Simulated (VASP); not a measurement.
# MgF2 (fluorite type) (Fm-3m) in VASP: a series of runs

MgF2 (fluorite type) is run at these levels: PBE; tasks: single point.

All numbers are computed with VASP 6.6.1; they aren't measurements. Logs are shortened: lines on timing, memory, paths and dates and some standing lists are left out, and cuts for length are marked.

**1. The cell of the first run**

The structure is cubic, space group Fm-3m (No. 225). The conventional cell has a = 4.999 Å, b = 4.999 Å, c = 4.999 Å, α = 90.00°, β = 90.00°, γ = 90.00°. Within 2.9 Å of Mg (site symmetry m-3m) lie 8 F at 2.16 Å. F (site symmetry -43m) has 4 Mg at 2.16 Å and 6 F at 2.50 Å within 2.9 Å.

**2. Single point, PBE**

Input file INCAR:

```
SYSTEM = MgF2
PREC = Accurate
ENCUT = 600
EDIFF = 1E-6
ISMEAR = -1
SIGMA = 0.08
LREAL = .False.
LASPH = .True.
NELM = 120
ALGO = Normal
ISIF = 2
LWAVE = .False.
LCHARG = .True.
GGA = PE
LELF = .True.
LVHAR = .True.
NBANDS = 15
GGA_COMPAT = .False.
```

Input file KPOINTS:

```
Automatic mesh
0
Gamma
  11 11 11
  0 0 0
```

Input file POSCAR:

```
MgF2
1.0
    0.0000000000      2.4994111199      2.4994111199
    2.4994111199      0.0000000000      2.4994111199
    2.4994111199      2.4994111199      0.0000000000
Mg F
1 2
Direct
    0.0000000000      0.0000000000      0.0000000000
    0.2500000000      0.2500000000      0.2500000000
    0.7500000000      0.7500000000      0.7500000000
```

Potentials or basis: VASP PAW PBE potentials, release 64 (Mg, F).

Command:

```console
cat potpaw_PBE.64/Mg/POTCAR potpaw_PBE.64/F/POTCAR > POTCAR
mpirun -np 1 vasp_std > vasp.out
```

OUTCAR:

```text
SYSTEM = MgF2
   PREC = Accurate
   ENCUT = 600
   EDIFF = 1E-6
   ISMEAR = -1
   LREAL = .False.
   LASPH = .True.
   NELM = 120
   ISIF = 2
   GGA = PE

 ion  position               nearest neighbor table
   1  0.000  0.000  0.000-   3 2.16   3 2.16   3 2.16   2 2.16   3 2.16   2 2.16   2 2.16   2 2.16

   2  0.250  0.250  0.250-   1 2.16   1 2.16   1 2.16   1 2.16
   3  0.750  0.750  0.750-   1 2.16   1 2.16   1 2.16   1 2.16

  LATTYP: Found a face centered cubic cell.
 ALAT       =     4.9988222398

  Lattice vectors:

 A1 = (   0.0000000000,   2.4994111199,   2.4994111199)
 A2 = (   2.4994111199,   0.0000000000,   2.4994111199)
 A3 = (   2.4994111199,   2.4994111199,   0.0000000000)

Analysis of symmetry for initial positions (statically):
=====================================================================
 Subroutine PRICEL returns:
 Original cell was already a primitive cell.

 Routine SETGRP: Setting up the symmetry group for a
 face centered cubic supercell.

 Subroutine GETGRP returns: Found 48 space group operations
 (whereof 48 operations were pure point group operations)
 out of a pool of 48 trial point group operations.

The static configuration has the point symmetry O_h .

Analysis of symmetry for dynamics (positions and initial velocities):
=====================================================================
 Subroutine PRICEL returns:
 Original cell was already a primitive cell.

 Routine SETGRP: Setting up the symmetry group for a
 face centered cubic supercell.

 Subroutine GETGRP returns: Found 48 space group operations
 (whereof 48 operations were pure point group operations)
 out of a pool of 48 trial point group operations.

The dynamic configuration has the point symmetry O_h .

 Subroutine INISYM returns: Found 48 space group operations
 (whereof 48 operations are pure point group operations),
 and found     1 'primitive' translations

----------------------------------------------------------------------------------------

                                     Primitive cell

  volume of cell :      31.2279

  direct lattice vectors                    reciprocal lattice vectors
     0.000000000  2.499411120  2.499411120    -0.200047122  0.200047122  0.200047122
     2.499411120  0.000000000  2.499411120     0.200047122 -0.200047122  0.200047122
     2.499411120  2.499411120  0.000000000     0.200047122  0.200047122 -0.200047122

  length of vectors
     3.534701104  3.534701104  3.534701104     0.346491778  0.346491778  0.346491778

  position of ions in fractional coordinates (direct lattice)
     0.000000000  0.000000000  0.000000000
     0.250000000  0.250000000  0.250000000
     0.750000000  0.750000000  0.750000000

  ion indices of the primitive-cell ions
   primitive index   ion index
                 1           1
                 2           2
                 3           3

----------------------------------------------------------------------------------------

 KPOINTS: Automatic mesh

Automatic generation of k-mesh.
 Grid dimensions read from file:
 generate k-points for:   11   11   11

 Generating k-lattice:

  Cartesian coordinates                     Fractional coordinates (reciprocal lattice)
    -0.018186102  0.018186102  0.018186102     0.090909091  0.000000000  0.000000000
     0.018186102 -0.018186102  0.018186102     0.000000000  0.090909091  0.000000000
     0.018186102  0.018186102 -0.018186102     0.000000000  0.000000000  0.090909091

  Length of vectors
     0.031499253  0.031499253  0.031499253

  Shift w.r.t. Gamma in fractional coordinates (k-lattice)
     0.000000000  0.000000000  0.000000000

 Subroutine IBZKPT returns following result:
 ===========================================

 Found     56 irreducible k-points:

 Following reciprocal coordinates:
            Coordinates               Weight
  0.000000  0.000000  0.000000      1.000000
  0.090909  0.000000  0.000000      8.000000
  0.181818  0.000000  0.000000      8.000000
  0.272727  0.000000  0.000000      8.000000
  0.363636  0.000000  0.000000      8.000000
  0.454545  0.000000  0.000000      8.000000
[... 16 lines left out ...]
 -0.272727  0.181818  0.000000     24.000000
 -0.181818  0.181818  0.000000     12.000000
 [... further k-points ...]
   k-points           NKPTS =     56   k-points in BZ     NKDIM =     56   number of bands    NBANDS=     15
   number of dos      NEDOS =    301   number of ions     NIONS =      3
   total plane-waves  NPLWV =  21952
   dimension x,y,z NGX =    28 NGY =   28 NGZ =   28
   dimension x,y,z NGXF=    56 NGYF=   56 NGZF=   56
   ions per type =               1   2
   NGX,Y,Z   is equivalent  to a cutoff of  13.17, 13.17, 13.17 a.u.
   NGXF,Y,Z  is equivalent  to a cutoff of  26.34, 26.34, 26.34 a.u.
 SYSTEM =  MgF2
   PREC   = accura    normal or accurate (medium, high low for compatibility)
   ISTART =      0    job   : 0-new  1-cont  2-samecut
   ICHARG =      2    charge: 1-file 2-atom 10-const
   ISPIN  =      1    spin polarized calculation?
   LNONCOLLINEAR =      F non collinear calculations
   LSORBIT =      F    spin-orbit coupling
   LASPH  =      T    aspherical Exc in radial PAW
   ENCUT  =  600.0 eV  44.10 Ry    6.64 a.u.   7.06  7.06  7.06*2*pi/ulx,y,z
   NELM   =    120;   NELMIN=  2; NELMDL= -5     # of ELM steps
   EDIFF  = 0.1E-05   stopping-criterion for ELM
   LREAL  =      F    real-space projection
   EDIFFG = 0.1E-04   stopping-criterion for IOM
   NSW    =      0    number of steps for IOM
   IBRION =     -1    ionic relax: 0-MD 1-quasi-New 2-CG
   NFREE  =      0    steps in history (QN), initial steepest desc. (CG)
   ISIF   =      2    stress and relaxation
   ISYM   =      2    0-nonsym 1-usesym 2-fastsym
   POTIM  = 0.5000    time-step for ionic-motion
   TEBEG  =    0.0;   TEEND  =   0.0 temperature during run
   PSTRESS=    0.0 pullay stress
   NELECT =      16.0000    total number of electrons
   NUPDOWN=      -1.0000    fix difference up-down
   EMIN   =  10.00;   EMAX   =-10.00  energy-range for DOS
   EFERMI =   0.00;   METHOD = LEGACY
   ISMEAR =    -1;   SIGMA  =   0.08  broadening in eV -4-tet -1-fermi 0-gaus
   EFERMI_NEDOS =   21; number of points for ismear=-14 and -15
   IALGO  =     38    algorithm
   IMIX   =      4    mixing-type and parameters
     AMIX     =   0.40;   BMIX     =  1.00
     AMIX_MAG =   1.60;   BMIX_MAG =  1.00
  volume/ion in A,a.u.               =      10.41        70.25
  Fermi-wavevector in a.u.,A,eV,Ry     =   1.309987  2.475517 23.348510  1.716067
  Thomas-Fermi vector in A             =   2.440549
   LORBIT       =      0    0 simple, 1 ext, 2 COOP (PROOUT), +10 PAW based schemes
   GGA     = PE    functional components
   LHFCALC =     F    Hartree Fock is set to
   AEXX    =    0.0000 exact exchange contribution
   IVDW    =     0    specifies the selected vdW correction
   LEPSILON=     F    determine dielectric tensor
   LRPA    =     F    only Hartree local field effects (RPA)
 non-spin polarized calculation
  energy-cutoff  :      600.00
  volume of cell :       31.23
 maximum number of plane-waves:      1054
   NGX = 15   NGY = 15   NGZ = 15

 number of electron      15.9999989 magnetization

 Free energy of the ion-electron system (eV)
  ---------------------------------------------------
  ext. energy  EPLUGINS =         0.00000000
  ---------------------------------------------------
  free energy    TOTEN  =       -15.29092362 eV

  energy without entropy =      -15.29092362  energy(sigma->0) =      -15.29092362

 E-fermi :   1.6628     XC(G=0): -10.0245

 val. band max:       -0.1298958946   @ k =  -0.4545   0.4545   0.0000
 cond. band min:       6.0275483329   @ k =   0.0000   0.0000   0.0000
 fundamental gap:      6.1574442275
 Fermi energy:         1.6627709999

 k-point     1 :       0.0000    0.0000    0.0000
  band No.  band energies     occupation
      1     -21.3440      2.00000
      2     -19.5663      2.00000
      3      -2.6830      2.00000
      4      -2.6830      2.00000
      5      -2.6830      2.00000
      6      -0.7536      2.00000
      7      -0.7536      2.00000
      8      -0.7536      2.00000
      9       6.0275      0.00000
     10      14.6029      0.00000
     11      14.6029      0.00000
     12      14.6029      0.00000
     13      18.2048      0.00000
     14      18.2048      0.00000
     15      21.0252      0.00000

 k-point     2 :       0.0909    0.0000    0.0000
  band No.  band energies     occupation
      1     -21.3045      2.00000
      2     -19.6001      2.00000
      3      -2.6838      2.00000
      4      -2.6578      2.00000
      5      -2.6578      2.00000
      6      -0.9147      2.00000
      7      -0.8115      2.00000
      8      -0.8115      2.00000
      9       6.3210      0.00000
     10      14.3101      0.00000
     11      14.7376      0.00000
     12      14.7376      0.00000
     13      18.2145      0.00000
     14      18.2145      0.00000
     15      21.5082      0.00000

 k-point     3 :       0.1818    0.0000    0.0000
  band No.  band energies     occupation
      1     -21.1901      2.00000
      2     -19.6989      2.00000
      3      -2.6885      2.00000
      4      -2.5824      2.00000
      5      -2.5824      2.00000
      6      -1.3055      2.00000
      7      -0.9739      2.00000
      8      -0.9739      2.00000
      9       7.1001      0.00000
     10      13.6775      0.00000
     11      15.1254      0.00000
     12      15.1254      0.00000
     13      18.2266      0.00000
     14      18.2266      0.00000
     15      22.2154      0.00000
[... 343 lines left out ...]
 k-point    23 :      -0.2727    0.1818    0.0000
  band No.  band energies     occupation
      1     -20.7787      2.00000
      2     -20.0478      2.00000
      3      -3.3641      2.00000
      4      -2.5651      2.00000
      5      -2.0424      2.00000
      6      -1.9847      2.00000
      7      -1.8065      2.00000
      8      -0.5671      2.00000
      9       9.4472      0.00000
     10      12.5685      0.00000
     11      15.4751      0.00000
     12      16.6245      0.00000
     13      17.5972      0.00000
     14      17.7328      0.00000
     15      22.9431      0.00000

 k-point    24 :      -0.1818    0.1818    0.0000
  band No.  band energies     occupation
      1     -20.9651      2.00000
      2     -19.8879      2.00000
      3      -3.1647      2.00000
      4      -2.2754      2.00000
      5      -2.1620      2.00000
      6      -2.0868      2.00000
      7      -1.6227      2.00000
      8      -0.5785      2.00000
      9       8.4390      0.00000
     10      12.9426      0.00000
     11      15.5144      0.00000
     12      15.8987      0.00000
     13      17.8174      0.00000
     14      18.1416      0.00000
     15      22.9952      0.00000

 [... further k-points ...]
[... 5 lines left out ...]
  --------------------------------------------------------------------------------------
  -------------------------------------------------------------------------------------
  Total       -0.2167818     -0.2167818     -0.2167818     -0.0000000     -0.0000000      0.0000000
  in kB      -11.1221895    -11.1221895    -11.1221895     -0.0000000     -0.0000000      0.0000000
  external PRESSURE =     -11.1221895 kB  Pullay stress =       0.0000000 kB

 VOLUME and BASIS-vectors are now :
 -----------------------------------------------------------------------------
  energy-cutoff  :      600.00
  volume of cell :       31.23
      direct lattice vectors                 reciprocal lattice vectors
     0.000000000  2.499411120  2.499411120    -0.200047122  0.200047122  0.200047122
     2.499411120  0.000000000  2.499411120     0.200047122 -0.200047122  0.200047122
     2.499411120  2.499411120  0.000000000     0.200047122  0.200047122 -0.200047122

 POSITION                                       TOTAL-FORCE (eV/Angst)
 -----------------------------------------------------------------------------------
      0.00000      0.00000      0.00000        -0.000000     -0.000000     -0.000000
      1.24971      1.24971      1.24971         0.000000      0.000000      0.000000
      3.74912      3.74912      3.74912        -0.000000      0.000000     -0.000000
 -----------------------------------------------------------------------------------
    total drift:                                0.000000      0.000000      0.000000

  FREE ENERGIE OF THE ION-ELECTRON SYSTEM (eV)
  ---------------------------------------------------
  free  energy   TOTEN  =       -15.2909236158 eV

  energy  without entropy=      -15.2909236158  energy(sigma->0) =      -15.29092362
```

It took 44 s on 1 thread of Intel Xeon 8259CL, shared host; peak memory 0.17 GiB.

What came out:

| Property | Result |
| --- | --- |
| Free energy | -15.2909 eV |
| Pressure | -1.1 GPa |
| Band gap on the k mesh | 6.16 eV (least direct gap 6.78 eV) |

Caveat: an odd mesh through Γ misses points on the zone boundary, where band edges can lie.

(Part 1 of 2 ends here.)
